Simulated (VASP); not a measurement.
# WC (Cm) in VASP: notebook, part 2 of 2

VASP 6.6.1. The steps go on from the part before.

**3. Single point, PBE (strain +0.0250 x Voigt [0, 0, 0, 1, 0, 0])**

INCAR

```
PREC     = Accurate       # precision mode
ENCUT    = 520            # plane-wave cutoff, eV
EDIFF    = 1E-6           # SCF threshold, eV
ISMEAR   = 0              # smearing method
SIGMA    = 0.15           # smearing width, eV
LREAL    = False          # projectors in reciprocal space
LASPH    = True           # aspherical terms in the spheres
NELM     = 100            # most SCF steps
ALGO     = Normal         # electronic algorithm
ISIF     = 2              # what is computed and relaxed
LWAVE    = False          # write WAVECAR
LCHARG   = True           # write CHGCAR
GGA      = PE             # functional
LELF     = True           # ELF
LVHAR    = True         
NBANDS   = 16             # bands
```

KPOINTS

```
regular mesh
0
Gamma
  18 18 16
```

POSCAR

```
WC
1.0
    2.9005014360      0.0000000000      0.0000000000
   -1.4502507180      2.5119079273      0.0313988491
    0.0000000000      0.0353625000      2.8290000000
W C
1 1
Direct
    0.0000000000      0.0000000000      0.0000000000
    0.6666666667      0.3333333333      0.5000000000
```

Potentials or basis: VASP PAW PBE potentials, release 64 (W_sv, C).

Run with:

```sh
$ cat potpaw_PBE.64/W_sv/POTCAR potpaw_PBE.64/C/POTCAR > POTCAR
$ mpirun -np 1 vasp_std > vasp.out
```

OUTCAR:

```text
PREC = Accurate
   ENCUT = 520
   EDIFF = 1E-6
   ISMEAR = 0
   LREAL = False
   LASPH = True
   NELM = 100
   ISIF = 2
   GGA = PE

 ion  position               nearest neighbor table
   1  0.000  0.000  0.000-   2 2.17   2 2.18   2 2.18   2 2.21   2 2.21   2 2.22
   2  0.667  0.333  0.500-   1 2.17   1 2.18   1 2.18   1 2.21   1 2.21   1 2.22

  LATTYP: Found a base centered monoclinic cell.
 ALAT       =     5.0242083249
 B/A-ratio  =     0.5773051690
 C/A-ratio  =     0.5631177738
 COS(beta)  =    -0.0249960944

  Lattice vectors:

 A1 = (  -1.4502507180,  -2.5119079273,  -0.0313988491)
 A2 = (   1.4502507180,  -2.5119079273,  -0.0313988491)
 A3 = (   0.0000000000,   0.0353625000,   2.8290000000)

Analysis of symmetry for initial positions (statically):
=====================================================================
 Subroutine PRICEL returns:
 Original cell was already a primitive cell.

 Routine SETGRP: Setting up the symmetry group for a
 base centered monoclinic supercell.

 Subroutine GETGRP returns: Found  2 space group operations
 (whereof  2 operations were pure point group operations)
 out of a pool of  4 trial point group operations.

The static configuration has the point symmetry C_1h.

Analysis of symmetry for dynamics (positions and initial velocities):
=====================================================================
 Subroutine PRICEL returns:
 Original cell was already a primitive cell.

 Routine SETGRP: Setting up the symmetry group for a
 base centered monoclinic supercell.

 Subroutine GETGRP returns: Found  2 space group operations
 (whereof  2 operations were pure point group operations)
 out of a pool of  4 trial point group operations.

The dynamic configuration has the point symmetry C_1h.

 Subroutine INISYM returns: Found  2 space group operations
 (whereof  2 operations are pure point group operations),
 and found     1 'primitive' translations

----------------------------------------------------------------------------------------

                                     Primitive cell

  volume of cell :      20.6083

  direct lattice vectors                    reciprocal lattice vectors
     2.900501436  0.000000000  0.000000000     0.344767973  0.199082989 -0.002488537
    -1.450250718  2.511907927  0.031398849     0.000000000  0.398165977 -0.004977075
     0.000000000  0.035362500  2.829000000     0.000000000 -0.004419213  0.353537036

  length of vectors
     2.900501436  2.900671382  2.829221007     0.398127096  0.398197083  0.353564655

  position of ions in fractional coordinates (direct lattice)
     0.000000000  0.000000000  0.000000000
     0.666666667  0.333333333  0.500000000

  ion indices of the primitive-cell ions
   primitive index   ion index
                 1           1
                 2           2

----------------------------------------------------------------------------------------

 KPOINTS: regular mesh

Automatic generation of k-mesh.
 Grid dimensions read from file:
 generate k-points for:   18   18   16

 Generating k-lattice:

  Cartesian coordinates                     Fractional coordinates (reciprocal lattice)
     0.019153776  0.011060166 -0.000138252     0.055555556 -0.000000000 -0.000000000
     0.000000000  0.022120332 -0.000276504     0.000000000  0.055555556 -0.000000000
     0.000000000 -0.000276201  0.022096065     0.000000000  0.000000000  0.062500000

  Length of vectors
     0.022118172  0.022122060  0.022097791

  Shift w.r.t. Gamma in fractional coordinates (k-lattice)
     0.000000000  0.000000000  0.000000000

 Subroutine IBZKPT returns following result:
 ===========================================

 Found   1379 irreducible k-points:

 Following reciprocal coordinates:
            Coordinates               Weight
  0.000000  0.000000  0.000000      1.000000
  0.055556  0.000000 -0.000000      4.000000
  0.111111  0.000000 -0.000000      4.000000
  0.166667  0.000000  0.000000      4.000000
  0.222222  0.000000  0.000000      4.000000
  0.277778  0.000000  0.000000      4.000000
[... 16 lines left out ...]
 -0.333333  0.055556 -0.000000      4.000000
 -0.277778  0.055556 -0.000000      4.000000
 [... further k-points ...]
   k-points           NKPTS =   1379   k-points in BZ     NKDIM =   1379   number of bands    NBANDS=     16
   number of dos      NEDOS =    301   number of ions     NIONS =      2
   total plane-waves  NPLWV =  13824
   dimension x,y,z NGX =    24 NGY =   24 NGZ =   24
   dimension x,y,z NGXF=    48 NGYF=   48 NGZF=   48
   ions per type =               1   1
   NGX,Y,Z   is equivalent  to a cutoff of  13.76, 13.76, 14.10 a.u.
   NGXF,Y,Z  is equivalent  to a cutoff of  27.51, 27.51, 28.20 a.u.
 SYSTEM =  unknown system
   PREC   = accura    normal or accurate (medium, high low for compatibility)
   ISTART =      0    job   : 0-new  1-cont  2-samecut
   ICHARG =      2    charge: 1-file 2-atom 10-const
   ISPIN  =      1    spin polarized calculation?
   LNONCOLLINEAR =      F non collinear calculations
   LSORBIT =      F    spin-orbit coupling
   LASPH  =      T    aspherical Exc in radial PAW
   ENCUT  =  520.0 eV  38.22 Ry    6.18 a.u.   5.39  5.39  5.26*2*pi/ulx,y,z
   NELM   =    100;   NELMIN=  2; NELMDL= -5     # of ELM steps
   EDIFF  = 0.1E-05   stopping-criterion for ELM
   LREAL  =      F    real-space projection
   EDIFFG = 0.1E-04   stopping-criterion for IOM
   NSW    =      0    number of steps for IOM
   IBRION =     -1    ionic relax: 0-MD 1-quasi-New 2-CG
   NFREE  =      0    steps in history (QN), initial steepest desc. (CG)
   ISIF   =      2    stress and relaxation
   ISYM   =      2    0-nonsym 1-usesym 2-fastsym
   POTIM  = 0.5000    time-step for ionic-motion
   TEBEG  =    0.0;   TEEND  =   0.0 temperature during run
   PSTRESS=    0.0 pullay stress
   NELECT =      18.0000    total number of electrons
   NUPDOWN=      -1.0000    fix difference up-down
   EMIN   =  10.00;   EMAX   =-10.00  energy-range for DOS
   EFERMI =   0.00;   METHOD = LEGACY
   ISMEAR =     0;   SIGMA  =   0.15  broadening in eV -4-tet -1-fermi 0-gaus
   EFERMI_NEDOS =   21; number of points for ismear=-14 and -15
   IALGO  =     38    algorithm
   IMIX   =      4    mixing-type and parameters
     AMIX     =   0.40;   BMIX     =  1.00
     AMIX_MAG =   1.60;   BMIX_MAG =  1.00
  volume/ion in A,a.u.               =      10.30        69.54
  Fermi-wavevector in a.u.,A,eV,Ry     =   1.564894  2.957222 33.319232  2.448894
  Thomas-Fermi vector in A             =   2.667451
   LORBIT       =      0    0 simple, 1 ext, 2 COOP (PROOUT), +10 PAW based schemes
   GGA     = PE    functional components
   LHFCALC =     F    Hartree Fock is set to
   AEXX    =    0.0000 exact exchange contribution
   IVDW    =     0    specifies the selected vdW correction
   LEPSILON=     F    determine dielectric tensor
   LRPA    =     F    only Hartree local field effects (RPA)
 non-spin polarized calculation
 Gauss-broadening in eV      SIGMA  =   0.15
  energy-cutoff  :      520.00
  volume of cell :       20.61
 maximum number of plane-waves:       573
 NGX is ok and might be reduce to    24

 number of electron      18.0000000 magnetization

 Free energy of the ion-electron system (eV)
  ---------------------------------------------------
  ext. energy  EPLUGINS =         0.00000000
  ---------------------------------------------------
  free energy    TOTEN  =       -22.42270888 eV

  energy without entropy =      -22.41921052  energy(sigma->0) =      -22.42095970

 E-fermi :  11.1868     XC(G=0): -13.8381

 val. band max:       11.1587119830   @ k =   0.0556   0.0000   0.2500
 cond. band min:      11.1916793507   @ k =   0.3333   0.3333   0.0625
 fundamental gap:      0.0329673677
 Fermi energy:        11.1868311322

 k-point     1 :       0.0000    0.0000    0.0000
  band No.  band energies     occupation
      1     -62.8076      2.00000
      2     -26.7867      2.00000
      3     -26.6865      2.00000
      4     -26.6860      2.00000
      5      -3.3250      2.00000
      6       6.8330      2.00000
[... 8 lines left out ...]
     15      25.6145      0.00000
     16      27.9517      0.00000
[... 419 lines left out ...]
 k-point    24 :      -0.2778    0.0556   -0.0000
  band No.  band energies     occupation
      1     -62.7767      2.00000
      2     -27.1194      2.00000
      3     -26.7953      2.00000
      4     -26.7281      2.00000
      5      -1.8097      2.00000
      6       5.5930      2.00000
[... 8 lines left out ...]
     15      25.3204      0.00000
     16      29.3861      0.00000

 [... further k-points ...]

------------------------ aborting loop because EDIFF is reached ----------------------------------------

  FORCE on cell =-STRESS in cart. coord.  units (eV):
  Direction    XX          YY          ZZ          XY          YZ          ZX
  --------------------------------------------------------------------------------------
  -------------------------------------------------------------------------------------
  Total        1.2194446      1.2473087      1.3503159      0.0000000     -1.0351381      0.0000000
  in kB       94.8048967     96.9711766    104.9793974      0.0000000    -80.4761115      0.0000000
  external PRESSURE =      98.9184902 kB  Pullay stress =       0.0000000 kB

 VOLUME and BASIS-vectors are now :
 -----------------------------------------------------------------------------
  energy-cutoff  :      520.00
  volume of cell :       20.61
      direct lattice vectors                 reciprocal lattice vectors
     2.900501436  0.000000000  0.000000000     0.344767973  0.199082989 -0.002488537
    -1.450250718  2.511907927  0.031398849     0.000000000  0.398165977 -0.004977075
     0.000000000  0.035362500  2.829000000     0.000000000 -0.004419213  0.353537036

 POSITION                                       TOTAL-FORCE (eV/Angst)
 -----------------------------------------------------------------------------------
      0.00000      0.00000      0.00000         0.000000      0.019542     -0.000257
      1.45025      0.85498      1.42497         0.000000     -0.019542      0.000257
 -----------------------------------------------------------------------------------
    total drift:                                0.000000      0.000005      0.000054

  FREE ENERGIE OF THE ION-ELECTRON SYSTEM (eV)
  ---------------------------------------------------
  free  energy   TOTEN  =       -22.4227088813 eV

  energy  without entropy=      -22.4192105204  energy(sigma->0) =      -22.42095970
```

Run time: 1.8 min. Hardware: 1 thread of Intel Xeon 6975P-C (Granite Rapids), shared host; peak memory 0.53 GiB.

What came out:

```
Free energy            : -22.4227 eV
Pressure               : 9.9 GPa
Largest force          : 0.020 eV/Å
Band gap on the k mesh : zero (bands 9 and 10 overlap by 1.22 eV)
```

Forces in eV/Å, atoms in the order of the input:
```
W    0.000  0.020  0.000
C    0.000 -0.020  0.000
```

Stress tensor (GPa, compression positive):
```
 9.48  0.00  0.00
 0.00  9.70 -8.05
 0.00 -8.05 10.50
```

Caveat: the cell differs from its parent crystal (strain +0.0250 x Voigt [0, 0, 0, 1, 0, 0]); the cell stands under pressure; spin-orbit coupling is left out, which moves the levels of the heavy elements.

**4. Single point, PBE (strain +0.0150 x Voigt [0, 0, 0, 1, 0, 0])**

INCAR

```
SYSTEM = WC
  PREC = Accurate
  ENCUT = 520
  EDIFF = 1E-6
  ISMEAR = 0
  SIGMA = 0.15
  LREAL = .False.
  LASPH = .True.
  NELM = 100
  ALGO = Normal
  ISIF = 2
  LWAVE = .False.
  LCHARG = .False.
  GGA = PE
  NBANDS = 16
```

KPOINTS

```
Automatic mesh
0
Gamma
  18 18 16
  0 0 0
```

POSCAR

```
WC
1.0
    2.9005014360      0.0000000000      0.0000000000
   -1.4502507180      2.5119079273      0.0188393095
    0.0000000000      0.0212175000      2.8290000000
W C
1 1
Direct
    0.0000000000      0.0000000000      0.0000000000
    0.6666666667      0.3333333333      0.5000000000
```

Run with:

```sh
$ cat potpaw_PBE.64/W_sv/POTCAR potpaw_PBE.64/C/POTCAR > POTCAR
$ mpirun -np 1 vasp_std > vasp.out
```

Wall time 1.8 min (1 thread of Intel Xeon 6975P-C (Granite Rapids), shared host); peak memory 0.53 GiB.

Results (log left out):

```yaml
Free_energy: -22.4311 eV
Pressure: 9.7 GPa
Largest_force: 0.007 eV/Å
Band_gap_on_the_k_mesh: zero (bands 9 and 10 overlap by 1.22 eV)
```

Forces on the atoms (eV/Å):
```
W    0.000  0.007  0.000
C    0.000 -0.007  0.000
```

Stress tensor (GPa, compression positive):
```
 9.38  0.00  0.00
 0.00  9.46 -4.83
 0.00 -4.83 10.31
```

Levels at points of the mesh, in eV from the Fermi level:
```
           k point  band 6  band 7  band 8  band 9  band 10  band 11  band 12  band 13
(0.00, 0.00, 0.00)   -4.35   -3.37   -3.37    0.09     3.25     3.26     5.67     5.67
(0.50, 0.00, 0.00)   -7.07   -3.67   -3.58   -0.48     2.36     4.56     4.93     6.90
(0.00, 0.50, 0.00)   -7.07   -3.71   -3.54   -0.48     2.37     4.56     4.92     6.89
(0.00, 0.00, 0.50)   -8.70   -2.05   -2.04   -0.60    -0.60     3.70     4.54     4.54
(0.50, 0.00, 0.50)   -6.50   -4.36   -4.21    0.29     4.47     5.36     6.69     9.24
(0.00, 0.50, 0.50)   -6.50   -4.36   -4.21    0.30     4.47     5.36     6.69     9.26
```

Caveat: the cell differs from its parent crystal (strain +0.0150 x Voigt [0, 0, 0, 1, 0, 0]); the cell stands under pressure; spin-orbit coupling is left out, which moves the levels of the heavy elements.

**5. Single point, PBE (strain +0.0050 x Voigt [0, 0, 0, 1, 0, 0])**

INCAR

```
  ALGO = Normal
  EDIFF = 1E-6
  ENCUT = 520
  GGA = PE
  ISIF = 2
  ISMEAR = 0
  LASPH = True
  LCHARG = False
  LREAL = False
  LWAVE = False
  NBANDS = 16
  NELM = 80
  PREC = Accurate
  SIGMA = 0.15
```

KPOINTS

```
k-points
0
Gamma
  18 18 16
```

POSCAR

```
WC
1.0
    2.9005014360      0.0000000000      0.0000000000
   -1.4502507180      2.5119079273      0.0062797698
    0.0000000000      0.0070725000      2.8290000000
W C
1 1
Direct
    0.0000000000      0.0000000000      0.0000000000
    0.6666666667      0.3333333333      0.5000000000
```

Run with:

```sh
$ cat potpaw_PBE.64/W_sv/POTCAR potpaw_PBE.64/C/POTCAR > POTCAR
$ mpirun -np 1 vasp_std > vasp.out
```

Wall time 1.7 min (1 thread of Intel Xeon 6975P-C (Granite Rapids), shared host); peak memory 0.53 GiB.

Results (log left out):

* Free energy: -22.4353 eV
* Pressure: 9.6 GPa
* Band gap on the k mesh: zero (bands 9 and 10 overlap by 1.23 eV)

Stress tensor (GPa, compression positive):
```
 9.33  0.00  0.00
 0.00  9.34 -1.61
 0.00 -1.61 10.21
```

Levels at points of the mesh, in eV from the Fermi level:
| k point | band 5 | band 6 | band 7 | band 8 | band 9 | band 10 | band 11 | band 12 | band 13 | band 14 |
| --- | --- | --- | --- | --- | --- | --- | --- | --- | --- | --- |
| (0.00, 0.00, 0.00) | -14.51 | -4.35 | -3.37 | -3.37 | 0.09 | 3.26 | 3.26 | 5.66 | 5.66 | 6.42 |
| (0.50, 0.00, 0.00) | -11.14 | -7.07 | -3.65 | -3.60 | -0.48 | 2.37 | 4.57 | 4.92 | 6.90 | 9.72 |
| (0.00, 0.50, 0.00) | -11.14 | -7.07 | -3.66 | -3.59 | -0.48 | 2.37 | 4.57 | 4.92 | 6.90 | 9.72 |
| (0.00, 0.00, 0.50) | -10.43 | -8.70 | -2.04 | -2.04 | -0.60 | -0.60 | 3.71 | 4.54 | 4.54 | 10.01 |
| (0.50, 0.00, 0.50) | -11.35 | -6.50 | -4.36 | -4.21 | 0.29 | 4.47 | 5.36 | 6.70 | 9.25 | 10.24 |
| (0.00, 0.50, 0.50) | -11.35 | -6.50 | -4.36 | -4.21 | 0.29 | 4.47 | 5.36 | 6.70 | 9.25 | 10.24 |

Caveat: the cell differs from its parent crystal (strain +0.0050 x Voigt [0, 0, 0, 1, 0, 0]); the cell stands under pressure; spin-orbit coupling is left out, which moves the levels of the heavy elements.

**6. The runs side by side**

```csv
cell,gap on the mesh (eV),pressure (GPa),largest force (eV/Å)
"a = 2.901, b = 2.901, c = 2.829 Å, angles 88.3, 90.0, 120.0°, 2 atoms",none,10.2,0.04
"a = 2.901, b = 2.901, c = 2.829 Å, angles 88.8, 90.0, 120.0°, 2 atoms",none,9.9,0.02
"a = 2.901, b = 2.901, c = 2.829 Å, angles 89.3, 90.0, 120.0°, 2 atoms",none,9.7,0.01
"a = 2.901, b = 2.901, c = 2.829 Å, angles 89.8, 90.0, 120.0°, 2 atoms",none,9.6,-
```

Alike in all rows: task single point; level PBE; potentials or basis VASP PAW PBE potentials, release 64 (W_sv, C); no spin polarisation; k mesh 18 × 18 × 16; cutoff (eV) 520; smearing gaussian 0.15 eV.

Caveats: the cell stands under pressure; spin-orbit coupling is left out, which moves the levels of the heavy elements.

Absolute energies hang on the potentials; compare differences alone.

The gap in the log of VASP goes by the Fermi energy; the results here count the filled bands.